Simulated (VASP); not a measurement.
# I (Fm-3m) in VASP: notebook, part 2 of 2

VASP 6.6.1. Earlier steps stand in the parts before.

## Step 5: Relaxation of cell and atoms, PBEsol, target pressure 120 GPa, at which the enthalpy is minimised

This run uses another cell than the first one, of 16.37 Å³/atom.

INCAR reads:

```
  PREC = Accurate
  ENCUT = 500
  EDIFF = 1E-7
  ISMEAR = -1
  SIGMA = 0.1
  LREAL = F
  LASPH = T
  NELM = 120
  ALGO = Normal
  ISIF = 3
  LWAVE = F
  LCHARG = F
  GGA = PS
  IBRION = 2
  NSW = 60
  EDIFFG = -0.005
  PSTRESS = 1200.0
  GGA_COMPAT = F
  NELMIN = 4
```

KPOINTS reads:

```
Automatic mesh
0
Gamma
  16 16 16
```

POSCAR reads:

```
I
1.0
    0.0000000000      2.0151414300      2.0151414300
    2.0151414300      0.0000000000      2.0151414300
    2.0151414300      2.0151414300      0.0000000000
I
1
Direct
    0.0000000000      0.0000000000      0.0000000000
```

Potentials or basis: VASP PAW PBE potentials, release 64 (I).

Launch:

```sh
$ cat potpaw_PBE.64/I/POTCAR > POTCAR
$ mpirun -np 1 vasp_std > vasp.out
```

OUTCAR:

```text
PREC = Accurate
   ENCUT = 500
   EDIFF = 1E-7
   ISMEAR = -1
   LREAL = F
   LASPH = T
   NELM = 120
   ISIF = 3
   GGA = PS
   IBRION = 2
   NSW = 60
   EDIFFG = -0.005
   PSTRESS = 1200.0
   NELMIN = 4

 ion  position               nearest neighbor table
   1  0.000  0.000  0.000-

  LATTYP: Found a face centered cubic cell.
 ALAT       =     4.0302828600

  Lattice vectors:

 A1 = (   0.0000000000,   2.0151414300,   2.0151414300)
 A2 = (   2.0151414300,   0.0000000000,   2.0151414300)
 A3 = (   2.0151414300,   2.0151414300,   0.0000000000)

Analysis of symmetry for initial positions (statically):
=====================================================================
 Subroutine PRICEL returns:
 Original cell was already a primitive cell.

 Routine SETGRP: Setting up the symmetry group for a
 face centered cubic supercell.

 Subroutine GETGRP returns: Found 48 space group operations
 (whereof 48 operations were pure point group operations)
 out of a pool of 48 trial point group operations.

The static configuration has the point symmetry O_h .

Analysis of symmetry for dynamics (positions and initial velocities):
=====================================================================
 Subroutine PRICEL returns:
 Original cell was already a primitive cell.

 Routine SETGRP: Setting up the symmetry group for a
 face centered cubic supercell.

 Subroutine GETGRP returns: Found 48 space group operations
 (whereof 48 operations were pure point group operations)
 out of a pool of 48 trial point group operations.

The dynamic configuration has the point symmetry O_h .

 Subroutine INISYM returns: Found 48 space group operations
 (whereof 48 operations are pure point group operations),
 and found     1 'primitive' translations

[... 121 lines left out ...]
   LEPSILON=     F    determine dielectric tensor
   LRPA    =     F    only Hartree local field effects (RPA)
 conjugate gradient relaxation of ions
 non-spin polarized calculation
  energy-cutoff  :      500.00
  volume of cell :       16.37
 maximum number of plane-waves:       431
 NGX is ok and might be reduce to    24

--------------------------------------- Ionic step        1  -------------------------------------------

 number of electron       7.0000000 magnetization

 Free energy of the ion-electron system (eV)
  ---------------------------------------------------
  ext. energy  EPLUGINS =         0.00000000
  ---------------------------------------------------
  free energy    TOTEN  =         1.59830751 eV

  energy without entropy =        1.61107702  energy(sigma->0) =        1.60469227

------------------------ aborting loop because EDIFF is reached ----------------------------------------

  FORCE on cell =-STRESS in cart. coord.  units (eV):
  Direction    XX          YY          ZZ          XY          YZ          ZX
  --------------------------------------------------------------------------------------
  -------------------------------------------------------------------------------------
  Total       12.0216039     12.0216039     12.0216039      0.0000000     -0.0000000      0.0000000
  in kB     1176.8643462   1176.8643462   1176.8643462      0.0000000     -0.0000000      0.0000000
  external PRESSURE =     -23.1356538 kB  Pullay stress =    1200.0000000 kB
[... 61 lines left out ...]
--------------------------------------- Ionic step        3  -------------------------------------------

 number of electron       7.0000000 magnetization

 Free energy of the ion-electron system (eV)
  ---------------------------------------------------
  ext. energy  EPLUGINS =         0.00000000
  ---------------------------------------------------
  free energy    TOTEN  =         1.65871037 eV

  energy without entropy =        1.67134924  energy(sigma->0) =        1.66502980

 E-fermi :  18.3256     XC(G=0): -12.9241

 val. band max:       18.2911780283   @ k =  -0.3125   0.2500   0.0000
 cond. band min:      18.3637987348   @ k =   0.2500   0.1250   0.0625
 fundamental gap:      0.0726207065
 Fermi energy:        18.3256150408

 k-point     1 :       0.0000    0.0000    0.0000
  band No.  band energies     occupation
      1      -3.5899      2.00000
      2      22.3527      0.00000
      3      22.3527      0.00000
      4      22.3527      0.00000
      5      26.7732      0.00000
      6      27.6805      0.00000
      7      27.6805      0.00000
[... 221 lines left out ...]
 k-point    24 :      -0.0625    0.0625    0.0000
  band No.  band energies     occupation
      1      -3.2892      2.00000
      2      20.2263      0.00000
      3      20.7646      0.00000
      4      22.4307      0.00000
      5      25.8360      0.00000
      6      27.8593      0.00000
      7      28.9374      0.00000

 [... further k-points ...]

------------------------ aborting loop because EDIFF is reached ----------------------------------------

  FORCE on cell =-STRESS in cart. coord.  units (eV):
  Direction    XX          YY          ZZ          XY          YZ          ZX
  --------------------------------------------------------------------------------------
  -------------------------------------------------------------------------------------
  Total       12.1940384     12.1940384     12.1940384     -0.0000000     -0.0000000      0.0000000
  in kB     1199.7156626   1199.7156626   1199.7156626     -0.0000000     -0.0000000      0.0000000
  external PRESSURE =      -0.2843374 kB  Pullay stress =    1200.0000000 kB
[... 20 lines left out ...]
  energy  without entropy=        1.6713492351  energy(sigma->0) =        1.66502980

  enthalpy is  TOTEN    =        13.8556388060 eV   P V=       12.1969284394

 reached required accuracy - stopping structural energy minimisation
```

CONTCAR:

```text
I
   1.00000000000000
     0.0000000000000000    2.0117929048458283    2.0117929048458283
     2.0117929048458283   -0.0000000000000000    2.0117929048458283
     2.0117929048458283    2.0117929048458283   -0.0000000000000000
  I
     1
Direct
     0.0000000000000000    0.0000000000000000    0.0000000000000000

  0.00000000E+00  0.00000000E+00  0.00000000E+00
```

Wall time 84 s (1 thread of Intel Xeon 8481C, shared host); peak memory 0.15 GiB.

Results:

| Quantity | Value |
| --- | --- |
| Free energy | 1.6587 eV |
| Relaxed volume | 16.28 Å³/atom |
| Relaxed cell | a = 2.845 Å, b = 2.845 Å, c = 2.845 Å, α = 60.00°, β = 60.00°, γ = 60.00° |
| Space group after relaxing (to 0.1 Å) | Fm-3m (No. 225) |
| Energy change on relaxing (the run minimises the enthalpy) | +60.4 meV/atom |
| Ionic steps | 3 |
| Pressure after relaxing | 120.0 GPa |
| Band gap on the k mesh | zero (an odd number of electrons rules out a gap without spin polarisation) |

The path:
```
step  energy change (eV)  largest force (eV/Å)  pressure (GPa)  volume (Å³)
   1              0.0000                0.0000          117.69        16.37
   2              0.4343                0.0000          134.23        15.81
   3              0.0604                0.0000          119.97        16.28
```

Final structure:
```
CELL_PARAMETERS angstrom
0.00000 2.01179 2.01179
2.01179 0.00000 2.01179
2.01179 2.01179 0.00000
ATOMIC_POSITIONS crystal
I 0.00000 0.00000 0.00000
```

Levels at points of the mesh, in eV from the Fermi level:
| k point | band 1 | band 2 | band 3 | band 4 | band 5 | band 6 | band 7 |
| --- | --- | --- | --- | --- | --- | --- | --- |
| (0.00, 0.00, 0.00) | -21.92 | 4.03 | 4.03 | 4.03 | 8.45 | 9.35 | 9.35 |
| (0.50, 0.00, 0.00) | -16.04 | -12.59 | 1.32 | 1.32 | 7.96 | 8.05 | 8.11 |
| (0.50, 0.50, 0.00) | -13.36 | -11.33 | -3.65 | -3.65 | 1.67 | 1.78 | 20.24 |

Caveat: the cell is relaxed towards a set pressure, so the run minimises the enthalpy, not the energy; the PAW data sets were made with another functional, which shifts forces and pressure a little; spin-orbit coupling is left out, which moves the levels of the heavy elements; an odd number of electrons without spin polarisation forces a metal; a magnetic or distorted state may lie lower.

## Step 6: Relaxation of cell and atoms, PBEsol, target pressure 120 GPa, at which the enthalpy is minimised

INCAR reads:

```
PREC = Accurate ; ENCUT = 500
EDIFF = 1E-7 ; ISMEAR = -1
SIGMA = 0.1 ; LREAL = False
LASPH = True ; NELM = 120
ALGO = Normal ; ISIF = 3
LWAVE = False ; LCHARG = False
GGA = PS ; IBRION = 2
NSW = 32 ; EDIFFG = -0.005
PSTRESS = 1200.0 ; GGA_COMPAT = False
NELMIN = 4
```

KPOINTS is that of step 5.

POSCAR reads:

```
I
1.0
    0.0000000000      2.0112200839      2.0112200839
    2.0112200839      0.0000000000      2.0112200839
    2.0112200839      2.0112200839      0.0000000000
I
1
Direct
    0.0000000000      0.0000000000      0.0000000000
```

Potentials or basis: VASP PAW PBE potentials, release 64 (I).

Launch:

```sh
$ cat potpaw_PBE.64/I/POTCAR > POTCAR
$ mpirun -np 1 vasp_std > vasp.out
```

OUTCAR:

```text
PREC = Accurate
   ENCUT = 500
   EDIFF = 1E-7
   ISMEAR = -1
   LREAL = False
   LASPH = True
   NELM = 120
   ISIF = 3
   GGA = PS
   IBRION = 2
   NSW = 32
   EDIFFG = -0.005
   PSTRESS = 1200.0
   NELMIN = 4

 ion  position               nearest neighbor table
   1  0.000  0.000  0.000-

  LATTYP: Found a face centered cubic cell.
 ALAT       =     4.0224401678

  Lattice vectors:

 A1 = (   0.0000000000,   2.0112200839,   2.0112200839)
 A2 = (   2.0112200839,   0.0000000000,   2.0112200839)
 A3 = (   2.0112200839,   2.0112200839,   0.0000000000)

Analysis of symmetry for initial positions (statically):
=====================================================================
 Subroutine PRICEL returns:
 Original cell was already a primitive cell.

 Routine SETGRP: Setting up the symmetry group for a
 face centered cubic supercell.

 Subroutine GETGRP returns: Found 48 space group operations
 (whereof 48 operations were pure point group operations)
 out of a pool of 48 trial point group operations.

[... 168 lines left out ...]
  -------------------------------------------------------------------------------------
  Total       12.2239367     12.2239367     12.2239367      0.0000000      0.0000000     -0.0000000
  in kB     1203.6851051   1203.6851051   1203.6851051      0.0000000      0.0000000     -0.0000000
  external PRESSURE =       3.6851051 kB  Pullay stress =    1200.0000000 kB
[... 61 lines left out ...]
--------------------------------------- Ionic step        3  -------------------------------------------

 number of electron       7.0000000 magnetization

 Free energy of the ion-electron system (eV)
  ---------------------------------------------------
  ext. energy  EPLUGINS =         0.00000000
  ---------------------------------------------------
  free energy    TOTEN  =         1.65956466 eV

  energy without entropy =        1.67220179  energy(sigma->0) =        1.66588322

 E-fermi :  18.3270     XC(G=0): -12.9244

 val. band max:       18.2925068056   @ k =  -0.3125   0.2500   0.0000
 cond. band min:      18.3651143603   @ k =   0.2500   0.1250   0.0625
 fundamental gap:      0.0726075548
 Fermi energy:        18.3269748107

 k-point     1 :       0.0000    0.0000    0.0000
  band No.  band energies     occupation
      1      -3.5892      2.00000
      2      22.3545      0.00000
      3      22.3545      0.00000
      4      22.3545      0.00000
      5      26.7744      0.00000
      6      27.6813      0.00000
      7      27.6813      0.00000
[... 221 lines left out ...]
 k-point    24 :      -0.0625    0.0625    0.0000
  band No.  band energies     occupation
      1      -3.2885      2.00000
      2      20.2279      0.00000
      3      20.7660      0.00000
      4      22.4325      0.00000
      5      25.8372      0.00000
      6      27.8601      0.00000
      7      28.9384      0.00000

 [... further k-points ...]

------------------------ aborting loop because EDIFF is reached ----------------------------------------

  FORCE on cell =-STRESS in cart. coord.  units (eV):
  Direction    XX          YY          ZZ          XY          YZ          ZX
  --------------------------------------------------------------------------------------
  -------------------------------------------------------------------------------------
  Total       12.1964541     12.1964541     12.1964541     -0.0000000     -0.0000000      0.0000000
  in kB     1200.0363240   1200.0363240   1200.0363240     -0.0000000     -0.0000000      0.0000000
  external PRESSURE =       0.0363240 kB  Pullay stress =    1200.0000000 kB
[... 20 lines left out ...]
  energy  without entropy=        1.6722017867  energy(sigma->0) =        1.66588322

  enthalpy is  TOTEN    =        13.8556496063 eV   P V=       12.1960849461

 reached required accuracy - stopping structural energy minimisation
```

OSZICAR:

```text
N       E                     dE             d eps       ncg     rms          rms(c)
DAV:   1     0.232057534441E+02    0.23206E+02   -0.29972E+03  2058   0.749E+02
DAV:   2     0.198056356864E+01   -0.21225E+02   -0.20224E+02  2919   0.106E+02
DAV:   3     0.164907508732E+01   -0.33149E+00   -0.32968E+00  2800   0.155E+01
[... 25 lines left out ...]
DAV:   1     0.165925172679E+01    0.55735E-01   -0.92624E-03  2597   0.606E-01    0.169E-01
DAV:   2     0.165946931620E+01    0.21759E-03   -0.23437E-04  2338   0.131E-01    0.789E-02
DAV:   3     0.165956488547E+01    0.95569E-04   -0.22143E-04  2429   0.934E-02    0.106E-01
DAV:   4     0.165956472321E+01   -0.16225E-06   -0.14714E-06  2961   0.137E-02    0.107E-01
DAV:   5     0.165956466025E+01   -0.62965E-07   -0.15994E-07  2177   0.261E-03
   3 F= 0.13855650E+02 E0= 0.13861968E+02  d E =-.142737E-04
```

CONTCAR:

```text
I
   1.00000000000000
     0.0000000000000000    2.0117465277875737    2.0117465277875737
     2.0117465277875737    0.0000000000000000    2.0117465277875737
     2.0117465277875737    2.0117465277875737   -0.0000000000000000
  I
     1
Direct
     0.0000000000000000    0.0000000000000000    0.0000000000000000

  0.00000000E+00  0.00000000E+00  0.00000000E+00
```

It took 29 s on 1 thread of Intel Xeon 8481C, shared host; peak memory 0.15 GiB.

Results:

```yaml
Free_energy: 1.6596 eV
Relaxed_volume: 16.28 Å³/atom
Relaxed_cell: a = 2.845 Å, b = 2.845 Å, c = 2.845 Å, α = 60.00°, β = 60.00°, γ = 60.00°
Space_group_after_relaxing_to_0.1_Å: Fm-3m (No. 225)
Energy_change_on_relaxing_the_run_minimises_the_enthalpy: -9.6 meV/atom
Ionic_steps: 3
Pressure_after_relaxing: 120.0 GPa
Band_gap_on_the_k_mesh: zero (an odd number of electrons rules out a gap without spin polarisation)
```

The path:
```csv
step,energy change (eV),largest force (eV/Å),pressure (GPa),volume (Å³)
1,0.0000,0.0000,120.37,16.27
2,-0.0656,0.0000,117.88,16.36
3,-0.0096,0.0000,120.00,16.28
```

Final structure:
```yaml
crystal:
  lattice:
    - [0.00000, 2.01175, 2.01175]
    - [2.01175, 0.00000, 2.01175]
    - [2.01175, 2.01175, 0.00000]
  atoms:
    - { symbol: I, position: [0.00000, 0.00000, 0.00000] }
```

Levels at points of the mesh, in eV from the Fermi level:
```tsv
k point	band 2	band 3	band 4	band 5	band 6	band 7
(0.00, 0.00, 0.00)	4.03	4.03	4.03	8.45	9.35	9.35
(0.50, 0.00, 0.00)	-12.59	1.32	1.32	7.96	8.05	8.11
(0.50, 0.50, 0.00)	-11.33	-3.65	-3.65	1.67	1.78	20.24
```

Caveat: the cell is relaxed towards a set pressure, so the run minimises the enthalpy, not the energy; the PAW data sets were made with another functional, which shifts forces and pressure a little; spin-orbit coupling is left out, which moves the levels of the heavy elements; an odd number of electrons without spin polarisation forces a metal; a magnetic or distorted state may lie lower.

## Step 7: The runs side by side

| task | cell | k mesh | gap on the mesh (eV) | pressure (GPa) |
| --- | --- | --- | --- | --- |
| single point | a = 2.844 Å, angles 60.0°, 1 atom | 16 × 16 × 16 | none | 120.3 |
| single point | a = 3.562 Å, angles 60.0°, 1 atom | 13 × 13 × 13 | none | 0.0 |
| relaxation of cell and atoms | relaxed to 120 GPa from a = 2.850 Å, angles 60.0°, 1 atom | 16 × 16 × 16 | none | 120.0 |
| relaxation of cell and atoms | relaxed to 120 GPa from a = 2.844 Å, angles 60.0°, 1 atom | 16 × 16 × 16 | none | 120.0 |

Alike in all rows: level PBEsol; potentials or basis VASP PAW PBE potentials, release 64 (I); no spin polarisation; cutoff (eV) 500; smearing fermi-dirac 0.1 eV.

Caveats: the PAW data sets were made with another functional, which shifts forces and pressure a little; spin-orbit coupling is left out, which moves the levels of the heavy elements; an odd number of electrons without spin polarisation forces a metal; a magnetic or distorted state may lie lower; the cell is relaxed towards a set pressure, so the run minimises the enthalpy, not the energy (at least some runs); the cell stands under pressure (at least some runs).

Absolute energies hang on the potentials; compare differences alone.

The gap in the log of VASP goes by the Fermi energy; the results here count the filled bands.